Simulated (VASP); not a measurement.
# Cd (Fmmm) in VASP: single point with PBE

Aim: the single point of Cd with PBE.

Everything below comes from runs of VASP 6.6.1. Logs are shortened: lines on timing, memory, paths and dates and some standing lists are left out, and cuts for length are marked.

**1. The cell of the first run**

The structure is orthorhombic, space group Fmmm (No. 69). Conventional cell: a = 2.924 Å, b = 5.562 Å, c = 5.785 Å, α = 90.00°, β = 90.00°, γ = 90.00°. Within 4.1 Å of Cd (site symmetry mmm) lie 14 Cd at 2.92 to 4.01 Å.

**2. Single point, PBE**

Contents of INCAR:

```
SYSTEM = Cd
PREC = Accurate ; ENCUT = 520
EDIFF = 1E-6 ; ISMEAR = 0
SIGMA = 0.1 ; LREAL = .False.
LASPH = .True. ; NELM = 80
ALGO = Fast ; ISIF = 2
LWAVE = .False. ; LCHARG = .True.
GGA = PE ; LELF = .True.
LVHAR = .True. ; NBANDS = 45
```

Contents of KPOINTS:

```
Automatic mesh
0
Gamma
  8 6 8
  0 0 0
```

Contents of POSCAR:

```
Cd
1.0
    3.9328678998      3.9328678998      0.0000000000
   -4.0903912425      4.0903912425      0.0000000000
   -1.9664339499     -1.9664339499      4.3852875173
Cd
6
Direct
    0.0000000000      0.0000000000      0.0000000000
    0.1666666667      0.5000000000      0.3333333333
    0.5000000000      0.5000000000      0.0000000000
    0.3333333333      0.0000000000      0.6666666667
    0.6666666667      0.0000000000      0.3333333333
    0.8333333333      0.5000000000      0.6666666667
```

Potentials or basis: VASP PAW PBE potentials, release 64 (Cd).

Command:

```bash
$ cat potpaw_PBE.64/Cd/POTCAR > POTCAR
$ mpirun -np 1 vasp_std > vasp.out
```

OUTCAR:

```text
SYSTEM = Cd
   PREC = Accurate
   ENCUT = 520
   EDIFF = 1E-6
   ISMEAR = 0
   LREAL = .False.
   LASPH = .True.
   NELM = 80
   ISIF = 2
   GGA = PE

 ion  position               nearest neighbor table
   1  0.000  0.000  0.000-   4 2.92   5 2.92   5 3.14   4 3.14   5 3.14   4 3.14   2 3.24   2 3.24
                             6 3.24   6 3.24
   2  0.167  0.500  0.333-   6 2.92   3 2.92   6 3.14   3 3.14   3 3.14   6 3.14   1 3.24   1 3.24
                             4 3.24   4 3.24
   3  0.500  0.500  0.000-   6 2.92   2 2.92   6 3.14   2 3.14   2 3.14   6 3.14   5 3.24   4 3.24
                             5 3.24   4 3.24
   4  0.333  0.000  0.667-   5 2.92   1 2.92   5 3.14   1 3.14   1 3.14   5 3.14   3 3.24   3 3.24
                             2 3.24   2 3.24
   5  0.667  0.000  0.333-   4 2.92   1 2.92   4 3.14   1 3.14   1 3.14   4 3.14   3 3.24   3 3.24
                             6 3.24   6 3.24
   6  0.833  0.500  0.667-   2 2.92   3 2.92   2 3.14   3 3.14   3 3.14   2 3.14   1 3.24   1 3.24
                             5 3.24   5 3.24

  LATTYP: Found a base centered orthorhombic cell.
 ALAT       =     5.5619151229
 B/A-ratio  =     1.5768983957
 C/A-ratio  =     1.0400530470

  Lattice vectors:

 A1 = (  -1.9664339499,  -1.9664339499,  -4.3852875173)
 A2 = (  -1.9664339499,  -1.9664339499,   4.3852875173)
 A3 = (  -4.0903912425,   4.0903912425,   0.0000000000)

Analysis of symmetry for initial positions (statically):
=====================================================================
 Subroutine PRICEL returns following result:

  LATTYP: Found a face centered orthorhombic cell.
 ALAT       =     2.9235250112
 B/A-ratio  =     1.9024688016
 C/A-ratio  =     1.9786684733

  Lattice vectors:

 A1 = (  -0.0787616708,   4.0116295717,  -0.0000000004)
 A2 = (  -2.0451956211,   2.0451956214,   1.4617625056)
 A3 = (   1.9664339507,   1.9664339507,   1.4617625052)

   6 primitive cells build up your supercell.

 Routine SETGRP: Setting up the symmetry group for a
 base centered orthorhombic supercell.

 Subroutine GETGRP returns: Found  8 space group operations
 (whereof  8 operations were pure point group operations)
 out of a pool of  8 trial point group operations.

The static configuration has the point symmetry D_2h.

Analysis of symmetry for dynamics (positions and initial velocities):
=====================================================================
 Subroutine PRICEL returns following result:

  LATTYP: Found a face centered orthorhombic cell.
 ALAT       =     2.9235250112
 B/A-ratio  =     1.9024688016
 C/A-ratio  =     1.9786684733

  Lattice vectors:

 A1 = (  -0.0787616708,   4.0116295717,  -0.0000000004)
 A2 = (  -2.0451956211,   2.0451956214,   1.4617625056)
 A3 = (   1.9664339507,   1.9664339507,   1.4617625052)

   6 primitive cells build up your supercell.

 Routine SETGRP: Setting up the symmetry group for a
 base centered orthorhombic supercell.

 Subroutine GETGRP returns: Found  8 space group operations
 (whereof  8 operations were pure point group operations)
 out of a pool of  8 trial point group operations.

The dynamic configuration has the point symmetry D_2h.

 Subroutine INISYM returns: Found  8 space group operations
 (whereof  8 operations are pure point group operations),
 and found     6 'primitive' translations

----------------------------------------------------------------------------------------

                                     Primitive cell

  volume of cell :      23.5153

  direct lattice vectors                    reciprocal lattice vectors
    -0.078761671  4.011629572 -0.000000000     0.004895992  0.249371383 -0.342052829
    -2.045195621  2.045195621  1.461762506    -0.249371383 -0.004895992  0.342052829
     1.966433951  1.966433951  1.461762505     0.249371384  0.004895992  0.342052829

  length of vectors
     4.012402674  3.240740638  3.141731145     0.423332252  0.423332252  0.423332252

  position of ions in fractional coordinates (direct lattice)
     0.000000000  0.000000000  0.000000000

  ion indices of the primitive-cell ions
   primitive index   ion index
                 1           1

----------------------------------------------------------------------------------------

 KPOINTS: Automatic mesh

Automatic generation of k-mesh.
 Grid dimensions read from file:
 generate k-points for:    8    6    8

 Generating k-lattice:

  Cartesian coordinates                     Fractional coordinates (reciprocal lattice)
     0.015891711  0.015891711  0.014252201     0.125000000  0.000000000 -0.000000000
    -0.020372949  0.020372949  0.000000000     0.000000000  0.166666667  0.000000000
     0.000000000  0.000000000  0.028504402     0.000000000  0.000000000  0.125000000

  Length of vectors
     0.026612369  0.028811701  0.028504402

  Shift w.r.t. Gamma in fractional coordinates (k-lattice)
     0.000000000  0.000000000  0.000000000

 Subroutine IBZKPT returns following result:
 ===========================================

 Found     84 irreducible k-points:

 Following reciprocal coordinates:
            Coordinates               Weight
  0.000000  0.000000  0.000000      1.000000
  0.125000  0.000000  0.000000      4.000000
  0.250000  0.000000  0.000000      4.000000
  0.375000  0.000000  0.000000      4.000000
  0.500000  0.000000  0.000000      2.000000
  0.000000  0.166667  0.000000      2.000000
[... 16 lines left out ...]
  0.250000  0.000000  0.125000      4.000000
  0.375000  0.000000  0.125000      4.000000
 [... further k-points ...]
   k-points           NKPTS =     84   k-points in BZ     NKDIM =     84   number of bands    NBANDS=     45
   number of dos      NEDOS =    301   number of ions     NIONS =      6
   total plane-waves  NPLWV =  80640
   dimension x,y,z NGX =    42 NGY =   48 NGZ =   40
   dimension x,y,z NGXF=    84 NGYF=   96 NGZF=   80
   ions per type =               6
   NGX,Y,Z   is equivalent  to a cutoff of  12.55, 13.79, 12.81 a.u.
   NGXF,Y,Z  is equivalent  to a cutoff of  25.11, 27.59, 25.61 a.u.
 SYSTEM =  Cd
   PREC   = accura    normal or accurate (medium, high low for compatibility)
   ISTART =      0    job   : 0-new  1-cont  2-samecut
   ICHARG =      2    charge: 1-file 2-atom 10-const
   ISPIN  =      1    spin polarized calculation?
   LNONCOLLINEAR =      F non collinear calculations
   LSORBIT =      F    spin-orbit coupling
   LASPH  =      T    aspherical Exc in radial PAW
   ENCUT  =  520.0 eV  38.22 Ry    6.18 a.u.  10.34 10.76  9.66*2*pi/ulx,y,z
   NELM   =     80;   NELMIN=  2; NELMDL= -5     # of ELM steps
   EDIFF  = 0.1E-05   stopping-criterion for ELM
   LREAL  =      F    real-space projection
   EDIFFG = 0.1E-04   stopping-criterion for IOM
   NSW    =      0    number of steps for IOM
   IBRION =     -1    ionic relax: 0-MD 1-quasi-New 2-CG
   NFREE  =      0    steps in history (QN), initial steepest desc. (CG)
   ISIF   =      2    stress and relaxation
   ISYM   =      2    0-nonsym 1-usesym 2-fastsym
   POTIM  = 0.5000    time-step for ionic-motion
   TEBEG  =    0.0;   TEEND  =   0.0 temperature during run
   PSTRESS=    0.0 pullay stress
   NELECT =      72.0000    total number of electrons
   NUPDOWN=      -1.0000    fix difference up-down
   EMIN   =  10.00;   EMAX   =-10.00  energy-range for DOS
   EFERMI =   0.00;   METHOD = LEGACY
   ISMEAR =     0;   SIGMA  =   0.10  broadening in eV -4-tet -1-fermi 0-gaus
   EFERMI_NEDOS =   21; number of points for ismear=-14 and -15
   IALGO  =     68    algorithm
   IMIX   =      4    mixing-type and parameters
     AMIX     =   0.40;   BMIX     =  1.00
     AMIX_MAG =   1.60;   BMIX_MAG =  1.00
  volume/ion in A,a.u.               =      23.52       158.69
  Fermi-wavevector in a.u.,A,eV,Ry     =   1.308232  2.472201 23.285991  1.711472
  Thomas-Fermi vector in A             =   2.438913
   LORBIT       =      0    0 simple, 1 ext, 2 COOP (PROOUT), +10 PAW based schemes
   GGA     = PE    functional components
   LHFCALC =     F    Hartree Fock is set to
   AEXX    =    0.0000 exact exchange contribution
   IVDW    =     0    specifies the selected vdW correction
   LEPSILON=     F    determine dielectric tensor
   LRPA    =     F    only Hartree local field effects (RPA)
 non-spin polarized calculation
 RMM-DIIS sequential band-by-band and
 Gauss-broadening in eV      SIGMA  =   0.10
  energy-cutoff  :      520.00
  volume of cell :      141.09
 maximum number of plane-waves:      3829
 NGX is ok and might be reduce to    42

 number of electron      71.9999998 magnetization

 Free energy of the ion-electron system (eV)
  ---------------------------------------------------
  ext. energy  EPLUGINS =         0.00000000
  ---------------------------------------------------
  free energy    TOTEN  =        -4.46767445 eV

  energy without entropy =       -4.45619764  energy(sigma->0) =       -4.46193605

 E-fermi :   2.2987     XC(G=0): -10.5686

 val. band max:        2.2923735792   @ k =   0.2500   0.1667   0.1250
 cond. band min:       2.3055146309   @ k =   0.1250   0.3333   0.2500
 fundamental gap:      0.0131410517
 Fermi energy:         2.2986527789

 k-point     1 :       0.0000    0.0000    0.0000
  band No.  band energies     occupation
      1      -7.2489      2.00000
      2      -7.0556      2.00000
      3      -6.9246      2.00000
      4      -6.7830      2.00000
      5      -6.7830      2.00000
      6      -6.7708      2.00000
[... 37 lines left out ...]
     44       6.5685      0.00000
     45       6.5685      0.00000

 k-point     2 :       0.1250    0.0000    0.0000
  band No.  band energies     occupation
      1      -7.2213      2.00000
      2      -7.0261      2.00000
      3      -6.9170      2.00000
      4      -6.8332      2.00000
      5      -6.8302      2.00000
      6      -6.8246      2.00000
[... 37 lines left out ...]
     44       6.8220      0.00000
     45       7.3008      0.00000

 k-point     3 :       0.2500    0.0000    0.0000
  band No.  band energies     occupation
      1      -7.1526      2.00000
      2      -7.0163      2.00000
      3      -6.9648      2.00000
      4      -6.9346      2.00000
      5      -6.8885      2.00000
      6      -6.8652      2.00000
[... 997 lines left out ...]
     44       7.8795      0.00000
     45       8.1395      0.00000

 k-point    24 :       0.3750    0.0000    0.1250
  band No.  band energies     occupation
      1      -7.1758      2.00000
      2      -7.1557      2.00000
      3      -7.1359      2.00000
      4      -7.0074      2.00000
      5      -6.9406      2.00000
      6      -6.8639      2.00000
[... 37 lines left out ...]
     44       8.9637      0.00000
     45       9.3749      0.00000

 [... further k-points ...]
[... 5 lines left out ...]
  --------------------------------------------------------------------------------------
  -------------------------------------------------------------------------------------
  Total        0.1174587      0.1174587      0.2666924      0.0291909      0.0000000      0.0000000
  in kB        1.3338084      1.3338084      3.0284395      0.3314784      0.0000000      0.0000000
  external PRESSURE =       1.8986854 kB  Pullay stress =       0.0000000 kB

 VOLUME and BASIS-vectors are now :
 -----------------------------------------------------------------------------
  energy-cutoff  :      520.00
  volume of cell :      141.09
      direct lattice vectors                 reciprocal lattice vectors
     3.932867900  3.932867900  0.000000000     0.127133688  0.127133688  0.114017610
    -4.090391242  4.090391242  0.000000000    -0.122237696  0.122237696  0.000000000
    -1.966433950 -1.966433950  4.385287517     0.000000000  0.000000000  0.228035219

 POSITION                                       TOTAL-FORCE (eV/Angst)
 -----------------------------------------------------------------------------------
      0.00000      0.00000      0.00000         0.000000      0.000000     -0.000000
     -2.04520      2.04520      1.46176        -0.000000      0.000000      0.000000
     -0.07876      4.01163      0.00000         0.000000      0.000000     -0.000000
     -0.00000     -0.00000      2.92353        -0.000000     -0.000000      0.000000
      1.96643      1.96643      1.46176        -0.000000     -0.000000      0.000000
     -0.07876      4.01163      2.92353         0.000000     -0.000000      0.000000
 -----------------------------------------------------------------------------------
    total drift:                               -0.000000      0.000000      0.000000

  FREE ENERGIE OF THE ION-ELECTRON SYSTEM (eV)
  ---------------------------------------------------
  free  energy   TOTEN  =        -4.4676744544 eV

  energy  without entropy=       -4.4561976362  energy(sigma->0) =       -4.46193605
```

Wall time 8.9 min (1 thread of Intel Xeon Platinum 8259CL at 2.50GHz (Skylake/Cascade Lake), shared host); peak memory 0.5 GiB.

Results:

```
Free energy            : -4.4677 eV
Pressure               : 0.2 GPa
Band gap on the k mesh : zero (bands 36 and 37 overlap by 2.24 eV)
```

Levels at points of the mesh, in eV from the Fermi level:
```csv
k point,band 33,band 34,band 35,band 36,band 37,band 38,band 39,band 40
"(0.00, 0.00, 0.00)",-2.58,-0.73,-0.73,0.49,0.49,1.07,1.07,4.00
"(0.50, 0.00, 0.00)",-1.60,-1.60,-1.54,-1.54,-0.28,-0.28,2.70,2.70
"(0.00, 0.50, 0.00)",0.37,0.37,0.37,0.37,1.75,1.75,1.75,1.75
"(0.50, 0.50, 0.00)",-4.89,-4.89,-1.10,-1.10,0.52,0.52,5.16,5.16
"(0.00, 0.00, 0.50)",-2.40,-2.32,-1.34,-1.34,0.25,0.25,1.15,1.46
"(0.00, 0.50, 0.50)",-4.59,-4.59,-1.43,-1.43,-0.98,-0.98,5.54,5.54
```
